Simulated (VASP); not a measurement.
# Tc (P6_3/mmc) in VASP: single point with PBE

Aim: the single point of Tc with PBE.

All numbers are computed with VASP 6.6.1; they aren't measurements. Logs are shortened: lines on timing, memory, paths and dates and some standing lists are left out, and cuts for length are marked.

## (1) The cell of the first run

It takes space group P6_3/mmc (No. 194, hexagonal). Conventional cell: a = 2.712 Å, b = 2.712 Å, c = 4.354 Å, α = 90.00°, β = 90.00°, γ = 120.00°. Within 3.5 Å of Tc (site symmetry -6m2) lie 12 Tc at 2.68 to 2.71 Å.

## (2) Single point, PBE

Contents of INCAR:

```
  PREC = Accurate
  ENCUT = 500
  EDIFF = 1E-6
  ISMEAR = -1
  SIGMA = 0.1
  LREAL = F
  LASPH = T
  NELM = 120
  ALGO = Normal
  ISIF = 2
  LWAVE = F
  LCHARG = F
  GGA = PE
  NBANDS = 20
  GGA_COMPAT = F
```

Contents of KPOINTS:

```
Automatic mesh
0
Gamma
  12 12 7
```

Contents of POSCAR:

```
Tc
1.0
    2.7123213399      0.0000000000      0.0000000000
   -1.3561606700      2.3489395733      0.0000000000
    0.0000000000      0.0000000000      4.3535727201
Tc
2
Direct
    0.3333333333      0.6666666667      0.2500000000
    0.6666666667      0.3333333333      0.7500000000
```

Potentials or basis: VASP PAW PBE potentials, release 64 (Tc_pv).

Run with:

```bash
> cat potpaw_PBE.64/Tc_pv/POTCAR > POTCAR
> mpirun -np 1 vasp_std > vasp.out
```

OUTCAR:

```text
PREC = Accurate
   ENCUT = 500
   EDIFF = 1E-6
   ISMEAR = -1
   LREAL = F
   LASPH = T
   NELM = 120
   ISIF = 2
   GGA = PE

 ion  position               nearest neighbor table
   1  0.333  0.667  0.250-   2 2.68   2 2.68   2 2.68   2 2.68   2 2.68   2 2.68
   2  0.667  0.333  0.750-   1 2.68   1 2.68   1 2.68   1 2.68   1 2.68   1 2.68

  LATTYP: Found a hexagonal cell.
 ALAT       =     2.7123213399
 C/A-ratio  =     1.6051094891

  Lattice vectors:

 A1 = (   2.7123213399,   0.0000000000,   0.0000000000)
 A2 = (  -1.3561606700,   2.3489395733,   0.0000000000)
 A3 = (   0.0000000000,   0.0000000000,   4.3535727201)

Analysis of symmetry for initial positions (statically):
=====================================================================
 Subroutine PRICEL returns:
 Original cell was already a primitive cell.

 Routine SETGRP: Setting up the symmetry group for a
 hexagonal supercell.

 Subroutine GETGRP returns: Found 24 space group operations
 (whereof 12 operations were pure point group operations)
 out of a pool of 24 trial point group operations.

The static configuration has the point symmetry D_3d.
 The point group associated with its full space group is D_6h.

Analysis of symmetry for dynamics (positions and initial velocities):
=====================================================================
 Subroutine PRICEL returns:
 Original cell was already a primitive cell.

 Routine SETGRP: Setting up the symmetry group for a
 hexagonal supercell.

 Subroutine GETGRP returns: Found 24 space group operations
 (whereof 12 operations were pure point group operations)
 out of a pool of 24 trial point group operations.

The dynamic configuration has the point symmetry D_3d.
 The point group associated with its full space group is D_6h.

 Subroutine INISYM returns: Found 24 space group operations
 (whereof 12 operations are pure point group operations),
 and found     1 'primitive' translations

----------------------------------------------------------------------------------------

                                     Primitive cell

  volume of cell :      27.7370

  direct lattice vectors                    reciprocal lattice vectors
     2.712321340  0.000000000  0.000000000     0.368687878  0.212862010  0.000000000
    -1.356160670  2.348939573  0.000000000     0.000000000  0.425724021  0.000000000
     0.000000000  0.000000000  4.353572720     0.000000000  0.000000000  0.229696404

  length of vectors
     2.712321340  2.712321677  4.353572720     0.425724074  0.425724021  0.229696404

  position of ions in fractional coordinates (direct lattice)
     0.333333333  0.666666667  0.250000000
     0.666666667  0.333333333  0.750000000

  ion indices of the primitive-cell ions
   primitive index   ion index
                 1           1
                 2           2

----------------------------------------------------------------------------------------

 KPOINTS: Automatic mesh

Automatic generation of k-mesh.
 Grid dimensions read from file:
 generate k-points for:   12   12    7

 Generating k-lattice:

  Cartesian coordinates                     Fractional coordinates (reciprocal lattice)
     0.030723990  0.017738501  0.000000000     0.083333333  0.000000000  0.000000000
     0.000000000  0.035477002  0.000000000     0.000000000  0.083333333  0.000000000
     0.000000000  0.000000000  0.032813772     0.000000000  0.000000000  0.142857143

  Length of vectors
     0.035477006  0.035477002  0.032813772

  Shift w.r.t. Gamma in fractional coordinates (k-lattice)
     0.000000000  0.000000000  0.000000000

 Subroutine IBZKPT returns following result:
 ===========================================

 Found     76 irreducible k-points:

 Following reciprocal coordinates:
            Coordinates               Weight
  0.000000  0.000000  0.000000      1.000000
  0.083333 -0.000000  0.000000      6.000000
  0.166667 -0.000000  0.000000      6.000000
  0.250000 -0.000000  0.000000      6.000000
  0.333333 -0.000000  0.000000      6.000000
  0.416667 -0.000000  0.000000      6.000000
[... 16 lines left out ...]
  0.250000 -0.000000  0.142857     12.000000
  0.333333 -0.000000  0.142857     12.000000
 [... further k-points ...]
   k-points           NKPTS =     76   k-points in BZ     NKDIM =     76   number of bands    NBANDS=     20
   number of dos      NEDOS =    301   number of ions     NIONS =      2
   total plane-waves  NPLWV =  12800
   dimension x,y,z NGX =    20 NGY =   20 NGZ =   32
   dimension x,y,z NGXF=    40 NGYF=   40 NGZF=   64
   ions per type =               2
   NGX,Y,Z   is equivalent  to a cutoff of  12.26, 12.26, 12.22 a.u.
   NGXF,Y,Z  is equivalent  to a cutoff of  24.52, 24.52, 24.44 a.u.
 SYSTEM =  unknown system
   PREC   = accura    normal or accurate (medium, high low for compatibility)
   ISTART =      0    job   : 0-new  1-cont  2-samecut
   ICHARG =      2    charge: 1-file 2-atom 10-const
   ISPIN  =      1    spin polarized calculation?
   LNONCOLLINEAR =      F non collinear calculations
   LSORBIT =      F    spin-orbit coupling
   LASPH  =      T    aspherical Exc in radial PAW
   ENCUT  =  500.0 eV  36.75 Ry    6.06 a.u.   4.95  4.95  7.94*2*pi/ulx,y,z
   NELM   =    120;   NELMIN=  2; NELMDL= -5     # of ELM steps
   EDIFF  = 0.1E-05   stopping-criterion for ELM
   LREAL  =      F    real-space projection
   EDIFFG = 0.1E-04   stopping-criterion for IOM
   NSW    =      0    number of steps for IOM
   IBRION =     -1    ionic relax: 0-MD 1-quasi-New 2-CG
   NFREE  =      0    steps in history (QN), initial steepest desc. (CG)
   ISIF   =      2    stress and relaxation
   ISYM   =      2    0-nonsym 1-usesym 2-fastsym
   POTIM  = 0.5000    time-step for ionic-motion
   TEBEG  =    0.0;   TEEND  =   0.0 temperature during run
   PSTRESS=    0.0 pullay stress
   NELECT =      26.0000    total number of electrons
   NUPDOWN=      -1.0000    fix difference up-down
   EMIN   =  10.00;   EMAX   =-10.00  energy-range for DOS
   EFERMI =   0.00;   METHOD = LEGACY
   ISMEAR =    -1;   SIGMA  =   0.10  broadening in eV -4-tet -1-fermi 0-gaus
   EFERMI_NEDOS =   21; number of points for ismear=-14 and -15
   IALGO  =     38    algorithm
   IMIX   =      4    mixing-type and parameters
     AMIX     =   0.40;   BMIX     =  1.00
     AMIX_MAG =   1.60;   BMIX_MAG =  1.00
  volume/ion in A,a.u.               =      13.87        93.59
  Fermi-wavevector in a.u.,A,eV,Ry     =   1.602186  3.027693 34.926169  2.567001
  Thomas-Fermi vector in A             =   2.699047
   LORBIT       =      0    0 simple, 1 ext, 2 COOP (PROOUT), +10 PAW based schemes
   GGA     = PE    functional components
   LHFCALC =     F    Hartree Fock is set to
   AEXX    =    0.0000 exact exchange contribution
   IVDW    =     0    specifies the selected vdW correction
   LEPSILON=     F    determine dielectric tensor
   LRPA    =     F    only Hartree local field effects (RPA)
 non-spin polarized calculation
  energy-cutoff  :      500.00
  volume of cell :       27.74
 maximum number of plane-waves:       720
 NGX is ok and might be reduce to    20

 number of electron      26.0000006 magnetization

 Free energy of the ion-electron system (eV)
  ---------------------------------------------------
  ext. energy  EPLUGINS =         0.00000000
  ---------------------------------------------------
  free energy    TOTEN  =       -20.68567371 eV

  energy without entropy =      -20.61826841  energy(sigma->0) =      -20.65197106

 E-fermi :  13.2126     XC(G=0): -13.9824

 val. band max:       13.1877319995   @ k =   0.1667  -0.0000   0.1429
 cond. band min:      13.2248751044   @ k =   0.1667   0.0833   0.0000
 fundamental gap:      0.0371431049
 Fermi energy:        13.2126493794

 k-point     1 :       0.0000    0.0000    0.0000
  band No.  band energies     occupation
      1     -26.3398      2.00000
      2     -25.1135      2.00000
      3     -25.1135      2.00000
      4     -24.9097      2.00000
      5     -24.9097      2.00000
      6     -24.8706      2.00000
[... 12 lines left out ...]
     19      24.6757      0.00000
     20      27.5231      0.00000

 k-point     2 :       0.0833   -0.0000    0.0000
  band No.  band energies     occupation
      1     -26.3087      2.00000
      2     -25.1846      2.00000
      3     -25.1365      2.00000
      4     -24.9833      2.00000
      5     -24.9196      2.00000
      6     -24.8836      2.00000
[... 12 lines left out ...]
     19      24.6414      0.00000
     20      28.0687      0.00000

 k-point     3 :       0.1667   -0.0000    0.0000
  band No.  band energies     occupation
      1     -26.2196      2.00000
      2     -25.3782      2.00000
      3     -25.1972      2.00000
      4     -25.1791      2.00000
      5     -24.9481      2.00000
      6     -24.9233      2.00000
[... 12 lines left out ...]
     19      24.4799      0.00000
     20      29.2402      0.00000

 k-point     4 :       0.2500   -0.0000    0.0000
  band No.  band energies     occupation
      1     -26.0848      2.00000
      2     -25.6414      2.00000
      3     -25.4352      2.00000
      4     -25.2764      2.00000
      5     -24.9900      2.00000
      6     -24.9897      2.00000
[... 12 lines left out ...]
     19      24.1873      0.00000
     20      28.4206      0.00000

 k-point     5 :       0.3333   -0.0000    0.0000
  band No.  band energies     occupation
      1     -25.9253      2.00000
      2     -25.9022      2.00000
      3     -25.6799      2.00000
      4     -25.3523      2.00000
      5     -25.0809      2.00000
      6     -25.0333      2.00000
[... 12 lines left out ...]
     19      23.8570      0.00000
     20      25.9451      0.00000
[... 353 lines left out ...]
      6     -24.9224      2.00000
[... 12 lines left out ...]
     19      25.5309      0.00000
     20      27.6101      0.00000

 k-point    22 :       0.1667   -0.0000    0.1429
  band No.  band energies     occupation
      1     -26.1686      2.00000
      2     -25.3598      2.00000
      3     -25.2255      2.00000
      4     -25.1850      2.00000
      5     -24.9606      2.00000
      6     -24.9520      2.00000
[... 12 lines left out ...]
     19      25.4403      0.00000
     20      28.8801      0.00000

 k-point    23 :       0.2500   -0.0000    0.1429
  band No.  band energies     occupation
      1     -26.0677      2.00000
      2     -25.6034      2.00000
      3     -25.4759      2.00000
      4     -25.2624      2.00000
      5     -25.0063      2.00000
      6     -25.0042      2.00000
[... 12 lines left out ...]
     19      25.3489      0.00000
     20      28.5388      0.00000

 k-point    24 :       0.3333   -0.0000    0.1429
  band No.  band energies     occupation
      1     -26.0347      2.00000
      2     -25.7830      2.00000
      3     -25.6870      2.00000
      4     -25.3369      2.00000
      5     -25.0820      2.00000
      6     -25.0494      2.00000
[... 12 lines left out ...]
     19      25.3691      0.00000
     20      26.5092      0.00000

 [... further k-points ...]

------------------------ aborting loop because EDIFF is reached ----------------------------------------

  FORCE on cell =-STRESS in cart. coord.  units (eV):
  Direction    XX          YY          ZZ          XY          YZ          ZX
  --------------------------------------------------------------------------------------
  -------------------------------------------------------------------------------------
  Total        2.2421238      2.2421246      2.0264142     -0.0000000      0.0000000      0.0000000
  in kB      129.5124101    129.5124531    117.0523140     -0.0000000      0.0000000      0.0000000
  external PRESSURE =     125.3590591 kB  Pullay stress =       0.0000000 kB

 VOLUME and BASIS-vectors are now :
 -----------------------------------------------------------------------------
  energy-cutoff  :      500.00
  volume of cell :       27.74
      direct lattice vectors                 reciprocal lattice vectors
     2.712321340  0.000000000  0.000000000     0.368687878  0.212862010  0.000000000
    -1.356160670  2.348939573  0.000000000     0.000000000  0.425724021  0.000000000
     0.000000000  0.000000000  4.353572720     0.000000000  0.000000000  0.229696404

 POSITION                                       TOTAL-FORCE (eV/Angst)
 -----------------------------------------------------------------------------------
     -0.00000      1.56596      1.08839         0.000000      0.000000      0.000000
      1.35616      0.78298      3.26518        -0.000000     -0.000000      0.000000
 -----------------------------------------------------------------------------------
    total drift:                               -0.000000      0.000000     -0.000000

  FREE ENERGIE OF THE ION-ELECTRON SYSTEM (eV)
  ---------------------------------------------------
  free  energy   TOTEN  =       -20.6856737125 eV

  energy  without entropy=      -20.6182684110  energy(sigma->0) =      -20.65197106
```

Run time: 25 s. Hardware: 1 thread of Intel Xeon 8481C, shared host; peak memory 0.16 GiB.

What came out:

* Free energy: -20.6857 eV
* Pressure: 12.5 GPa
* Band gap on the k mesh: zero (bands 13 and 14 overlap by 3.48 eV)

Stress tensor (GPa, compression positive):
```
12.95  0.00  0.00
 0.00 12.95  0.00
 0.00  0.00 11.71
```

Caveat: the cell stands under pressure.

The gap in the log of VASP goes by the Fermi energy; the results here count the filled bands.